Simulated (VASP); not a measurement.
Set up this calculation in VASP 6.6.1, as the native input.

```yaml
Task: single point
Functional: PBEsol
Dispersion: D3(BJ)
Potentials_or_basis: VASP PAW PBE potentials, release 64 (S, Mo_sv, Se)
Cutoff: 400 eV
k_mesh: 12 × 12 × 1
Occupations: gaussian, width 0.04 eV
Spin: no spin polarisation
Dipole_correction: yes
Further_INCAR_settings: ALGO = Normal; EDIFF = 1e-06; NBANDS = 20; NELMDL = -8
```

The structure of MoSeS (v_ha.a) lies in POSCAR:

```
MoSeS
1.0
    3.1756135791      0.0000000000      0.0000000000
   -1.5878067895      2.7501620321      0.0000000000
    0.0000000000      0.0000000000     24.6000000000
S Mo Se
1 1 1
Direct
    0.6666666667      0.3333333333      0.3108438283
    0.3333333333      0.6666666667      0.3731015840
    0.6666666667      0.3333333333      0.4421465088
```

One way to write it, as run:

INCAR

```
SYSTEM = MoSeS
ALGO     = Normal         ! electronic algorithm
DIPOL    = 0.5 0.5 0.375
EDIFF    = 1E-6           ! SCF threshold, eV
ENCUT    = 400            ! plane-wave cutoff, eV
GGA      = PS             ! functional
GGA_COMPAT= .False.      
IDIPOL   = 3            
ISIF     = 2              ! what is computed and relaxed
ISMEAR   = 0              ! smearing method
IVDW     = 12             ! dispersion correction
LASPH    = .True.         ! aspherical terms in the spheres
LCHARG   = .False.        ! write CHGCAR
LDIPOL   = .True.       
LREAL    = .False.        ! projectors in reciprocal space
LWAVE    = .False.        ! write WAVECAR
NBANDS   = 20             ! bands
NELM     = 120            ! most SCF steps
NELMDL   = -8           
PREC     = Accurate       ! precision mode
SIGMA    = 0.04           ! smearing width, eV
```

KPOINTS

```
k-points
0
Gamma
  12 12 1
  0 0 0
```

Potentials or basis: VASP PAW PBE potentials, release 64 (S, Mo_sv, Se).

Command:

```console
$ cat potpaw_PBE.64/S/POTCAR potpaw_PBE.64/Mo_sv/POTCAR potpaw_PBE.64/Se/POTCAR > POTCAR
$ mpirun -np 1 vasp_std > vasp.out
```

Results of the run:

```yaml
Largest_force: 0.143 eV/Å
Band_gap_on_the_k_mesh: 1.73 eV, indirect (least direct gap 1.80 eV)
Dispersion_energy_per_atom: -0.271 eV
```

Caveat: the PAW data sets were made with another functional, which shifts forces and pressure a little.

It took 97 s on 1 thread of Intel Xeon 6975P-C, with other jobs on the host, peak memory 0.3 GiB.
